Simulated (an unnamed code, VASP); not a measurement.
**SnO2: VASP beside the unnamed code**

INCAR

```
ALGO = Normal ; EDIFF = 1E-6
ENCUT = 520 ; GGA = PS
ISIF = 2 ; ISMEAR = 0
LASPH = True ; LCHARG = True
LELF = True ; LREAL = False
LVHAR = True ; LWAVE = False
NBANDS = 20 ; NELM = 80
PREC = Accurate ; SIGMA = 0.05
```

The input KPOINTS:

```
k-points
0
Gamma
  10 10 10
```

File POSCAR:

```
SnO2
1.0
    0.0000000000      2.5425519447      2.5425519447
    2.5425519447      0.0000000000      2.5425519447
    2.5425519447      2.5425519447      0.0000000000
Sn O
1 2
Direct
    0.0000000000      0.0000000000      0.0000000000
    0.2500000000      0.2500000000      0.2500000000
    0.7657322253      0.7342677747      0.7657322253
```

Input for the unnamed code:

```yaml
crystal:
  lattice:
    - [0.0, 2.5425519447, 2.5425519447]
    - [2.5425519447, 0.0, 2.5425519447]
    - [2.5425519447, 2.5425519447, 0.0]
  atoms:
    - { symbol: Sn, position: [0.0, 0.0, 0.0] }
    - { symbol: O, position: [0.25, 0.25, 0.25] }
    - { symbol: O, position: [0.7657322253, 0.7342677747, 0.7657322253] }
basis:
  ecutwfc: 420
  ecutrho_ratio: 4
kpoints:
  mp_grid: { grid: [10, 10, 10] }
hamiltonian:
  xc: pbesol
scf:
  occupations: { method: gaussian, width: 0.05 }
output:
  forces: true
  stress: true
  eigenvalues: true
```

Alike in both runs: task single point; functional PBEsol; k mesh 10 × 10 × 10; occupations gaussian, width 0.05 eV; no spin polarisation.

|  | VASP | unnamed code |
| --- | --- | --- |
| version | VASP 6.6.1 | unnamed code |
| potentials or method | VASP PAW PBE potentials, release 64 (Sn_d, O) | scalar-relativistic, plane waves, PAW |
| plane-wave cutoff (eV) | 520 | 420 |
| valence electrons in the cell | 26 | 26 |

|  | VASP | unnamed code | unnamed code less VASP |
| --- | --- | --- | --- |
| gap on the k mesh at the Fermi level (eV) | 0.09 | 0.09 | +0.005 |
| least direct gap on the mesh (eV) | 1.34 | 1.35 | +0.003 |
| pressure (GPa) | 0.8 | 0.3 | -0.50 |
| traceless stress, the component that is largest in VASP (GPa) | 1.17 | 1.07 | -0.099 |
| rms of the force components (eV/Å) | 0.337 | 0.332 | -0.0057 |

VASP's potentials were made for PBE, not for PBEsol. Atom by atom the forces differ by 0.007 eV/Å (rms over components).

Run times:

|  | VASP | unnamed code |
| --- | --- | --- |
| wall time | not given | 2.8 s |
| run on | 1 core | 4 threads |
| processor | Intel Xeon Platinum 8559C (Emerald Rapids) | not recorded |
| launch command | `mpirun -np 1 vasp_std > vasp.out` | `dft run input.yaml --threads 4 --pin off --max-ram 4096MiB --backend cpu --events-out ev --progress --plain --runs-dir out` |

Each time is that of a single run on a host shared with other jobs, which can slow it. A time includes anything else that the run computed. The unnamed code was a development build. These times show the scale of the cost.
